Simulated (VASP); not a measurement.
# Bi2Se3 (R-3m) in VASP: single point with PBE+D3(BJ)

Aim: the single point of Bi2Se3 with PBE+D3(BJ).

All numbers are computed with VASP 6.6.1; they aren't measurements. Logs are shortened: lines on timing, memory, paths and dates and some standing lists are left out, and cuts for length are marked.

**1. The cell of the first run**

It takes space group R-3m (No. 166, trigonal). Conventional cell: a = 4.150 Å, b = 4.150 Å, c = 28.270 Å, α = 90.00°, β = 90.00°, γ = 120.00°. Bi (site symmetry 3m) has 6 Se at 2.87 to 3.07 Å within 3.8 Å. Within 4.3 Å of Se (site symmetry -3m) lie 6 Bi at 3.07 Å and 12 Se at 4.15 to 4.23 Å. Se (site symmetry 3m) has 3 Bi at 2.87 Å and 3 Se at 3.42 Å within 3.8 Å.

**2. Single point, PBE+D3(BJ)**

Input file INCAR:

```
PREC     = Accurate       # precision mode
ENCUT    = 500            # plane-wave cutoff, eV
EDIFF    = 1E-6           # SCF threshold, eV
ISMEAR   = 0              # smearing method
SIGMA    = 0.1            # smearing width, eV
LREAL    = F              # projectors in reciprocal space
LASPH    = T              # aspherical terms in the spheres
NELM     = 120            # most SCF steps
ALGO     = Normal         # electronic algorithm
ISIF     = 2              # what is computed and relaxed
LWAVE    = F              # write WAVECAR
LCHARG   = F              # write CHGCAR
GGA      = PE             # functional
IVDW     = 12             # dispersion correction
NBANDS   = 32             # bands
GGA_COMPAT= F
```

Input file KPOINTS:

```
Automatic mesh
0
Gamma
  6 6 6
```

Input file POSCAR:

```
Bi2Se3
1.0
    2.0750243337      1.1980158577      9.4233161088
   -2.0750243337      1.1980158577      9.4233161088
    0.0000000000     -2.3960317153      9.4233161089
Bi Se
2 3
Direct
    0.4011588688      0.4011588688      0.4011588688
    0.5988411312      0.5988411312      0.5988411312
    0.0000000000      0.0000000000      0.0000000000
    0.2099420242      0.2099420242      0.2099420242
    0.7900579758      0.7900579758      0.7900579758
```

Potentials or basis: VASP PAW PBE potentials, release 64 (Bi_d, Se).

Launch:

```console
cat potpaw_PBE.64/Bi_d/POTCAR potpaw_PBE.64/Se/POTCAR > POTCAR
mpirun -np 1 vasp_std > vasp.out
```

OUTCAR:

```text
PREC = Accurate
   ENCUT = 500
   EDIFF = 1E-6
   ISMEAR = 0
   LREAL = F
   LASPH = T
   NELM = 120
   ISIF = 2
   GGA = PE
   IVDW = 12
 IVDW          = 12

 ion  position               nearest neighbor table
   1  0.401  0.401  0.401-   5 2.87   5 2.87   5 2.87   3 3.07   3 3.07   3 3.07
   2  0.599  0.599  0.599-   4 2.87   4 2.87   4 2.87   3 3.07   3 3.07   3 3.07
   3  0.000  0.000  0.000-   2 3.07   1 3.07   2 3.07   2 3.07   1 3.07   1 3.07
   4  0.210  0.210  0.210-   2 2.87   2 2.87   2 2.87
   5  0.790  0.790  0.790-   1 2.87   1 2.87   1 2.87

  LATTYP: Found a trigonal (rhomboedric) cell.
 ALAT       =     9.7231607241
 COS(alpha) =     0.9089119396

  Lattice vectors:

 A1 = (   2.0750243337,   1.1980158577,   9.4233161088)
 A2 = (  -2.0750243337,   1.1980158577,   9.4233161088)
 A3 = (   0.0000000000,  -2.3960317153,   9.4233161089)

Analysis of symmetry for initial positions (statically):
=====================================================================
 Subroutine PRICEL returns:
 Original cell was already a primitive cell.

 Routine SETGRP: Setting up the symmetry group for a
 trigonal (rhombohedral) supercell.

 Subroutine GETGRP returns: Found 12 space group operations
 (whereof 12 operations were pure point group operations)
 out of a pool of 12 trial point group operations.

The static configuration has the point symmetry D_3d.

Analysis of symmetry for dynamics (positions and initial velocities):
=====================================================================
 Subroutine PRICEL returns:
 Original cell was already a primitive cell.

 Routine SETGRP: Setting up the symmetry group for a
 trigonal (rhombohedral) supercell.

 Subroutine GETGRP returns: Found 12 space group operations
 (whereof 12 operations were pure point group operations)
 out of a pool of 12 trial point group operations.

The dynamic configuration has the point symmetry D_3d.

 Subroutine INISYM returns: Found 12 space group operations
 (whereof 12 operations are pure point group operations),
 and found     1 'primitive' translations

----------------------------------------------------------------------------------------

                                     Primitive cell

  volume of cell :     140.5532
[... 93 lines left out ...]
   ENCUT  =  500.0 eV  36.75 Ry    6.06 a.u.  17.73 17.73 17.73*2*pi/ulx,y,z
   NELM   =    120;   NELMIN=  2; NELMDL= -5     # of ELM steps
   EDIFF  = 0.1E-05   stopping-criterion for ELM
   LREAL  =      F    real-space projection
   EDIFFG = 0.1E-04   stopping-criterion for IOM
   NSW    =      0    number of steps for IOM
   IBRION =     -1    ionic relax: 0-MD 1-quasi-New 2-CG
   NFREE  =      0    steps in history (QN), initial steepest desc. (CG)
   ISIF   =      2    stress and relaxation
   ISYM   =      2    0-nonsym 1-usesym 2-fastsym
   POTIM  = 0.5000    time-step for ionic-motion
   TEBEG  =    0.0;   TEEND  =   0.0 temperature during run
   PSTRESS=    0.0 pullay stress
   NELECT =      48.0000    total number of electrons
   NUPDOWN=      -1.0000    fix difference up-down
   EMIN   =  10.00;   EMAX   =-10.00  energy-range for DOS
   EFERMI =   0.00;   METHOD = LEGACY
   ISMEAR =     0;   SIGMA  =   0.10  broadening in eV -4-tet -1-fermi 0-gaus
   EFERMI_NEDOS =   21; number of points for ismear=-14 and -15
   IALGO  =     38    algorithm
   IMIX   =      4    mixing-type and parameters
     AMIX     =   0.40;   BMIX     =  1.00
     AMIX_MAG =   1.60;   BMIX_MAG =  1.00
  volume/ion in A,a.u.               =      28.11       189.70
  Fermi-wavevector in a.u.,A,eV,Ry     =   1.144305  2.162422 17.815919  1.309433
  Thomas-Fermi vector in A             =   2.280997
   LORBIT       =      0    0 simple, 1 ext, 2 COOP (PROOUT), +10 PAW based schemes
   GGA     = PE    functional components
   LHFCALC =     F    Hartree Fock is set to
   AEXX    =    0.0000 exact exchange contribution
   IVDW    =    12    specifies the selected vdW correction
   LEPSILON=     F    determine dielectric tensor
   LRPA    =     F    only Hartree local field effects (RPA)
 non-spin polarized calculation
 Gauss-broadening in eV      SIGMA  =   0.10
  energy-cutoff  :      500.00
  volume of cell :      140.55
 maximum number of plane-waves:      3594
   NGX = 35   NGY = 35   NGZ = 35

 number of electron      48.0000001 magnetization

 Free energy of the ion-electron system (eV)
  ---------------------------------------------------
  ext. energy  EPLUGINS =         0.00000000
  ---------------------------------------------------
  free energy    TOTEN  =       -20.14166392 eV

  energy without entropy =      -20.14133235  energy(sigma->0) =      -20.14149814

 E-fermi :   5.1946     XC(G=0):  -9.5575

 val. band max:        5.1271629803   @ k =   0.0000   0.0000   0.0000
 cond. band min:       5.2621133930   @ k =   0.0000   0.0000   0.0000
 fundamental gap:      0.1349504127
 Fermi energy:         5.1946390217

 k-point     1 :       0.0000    0.0000    0.0000
  band No.  band energies     occupation
      1     -18.0523      2.00000
      2     -18.0523      2.00000
      3     -18.0505      2.00000
      4     -18.0505      2.00000
      5     -18.0440      2.00000
      6     -18.0414      2.00000
[... 829 lines left out ...]
     31      10.0089      0.00000
     32      11.5883      0.00000

 [... further k-points ...]

------------------------ aborting loop because EDIFF is reached ----------------------------------------

 Edisp (eV)   -2.02273

 E8    (eV) :    -0.9154

  FORCE on cell =-STRESS in cart. coord.  units (eV):
  Direction    XX          YY          ZZ          XY          YZ          ZX
  --------------------------------------------------------------------------------------
  -------------------------------------------------------------------------------------
  Total      -0.04994    -0.04994     0.09629     0.00000     0.00000     0.00000
  in kB      -0.56932    -0.56932     1.09757     0.00000     0.00000     0.00000
  external pressure =       -0.01 kB  Pullay stress =        0.00 kB

 VOLUME and BASIS-vectors are now :
 -----------------------------------------------------------------------------
  energy-cutoff  :      500.00
  volume of cell :      140.55
      direct lattice vectors                 reciprocal lattice vectors
     2.075024334  1.198015858  9.423316109     0.240961030  0.139118915  0.035373252
    -2.075024334  1.198015858  9.423316109    -0.240961030  0.139118915  0.035373252
     0.000000000 -2.396031715  9.423316109     0.000000000 -0.278237831  0.035373252

 POSITION                                       TOTAL-FORCE (eV/Angst)
 -----------------------------------------------------------------------------------
      0.00000      0.00000     11.34074         0.000000     -0.000000     -0.022809
      0.00000      0.00000     16.92921         0.000000      0.000000      0.022809
      0.00000      0.00000      0.00000         0.000000      0.000000      0.000000
      0.00000      0.00000      5.93505         0.000000     -0.000000     -0.003725
      0.00000      0.00000     22.33490         0.000000      0.000000      0.003725
 -----------------------------------------------------------------------------------
    total drift:                                0.000000     -0.000000      0.000000

  FREE ENERGIE OF THE ION-ELECTRON SYSTEM (eV)
  ---------------------------------------------------
  free  energy   TOTEN  =       -22.1643941994 eV

  energy  without entropy=      -22.1640626234  energy(sigma->0) =      -22.16422841
```

It took 11 min on 1 thread of Intel Xeon 8481C, shared host; peak memory 0.75 GiB.

What came out:

* Free energy: -22.1644 eV
* Pressure: 0.0 GPa
* Largest force: 0.023 eV/Å
* Band gap on the k mesh: 0.13 eV
* Dispersion energy per atom: -0.405 eV

Forces on the atoms (eV/Å):
```
Bi   0.000  0.000 -0.023
Bi   0.000  0.000  0.023
Se   0.000  0.000  0.000
Se   0.000  0.000 -0.004
Se   0.000  0.000  0.004
```

Caveat: spin-orbit coupling is left out, which moves the levels of the heavy elements. A k mesh can miss the band edges.
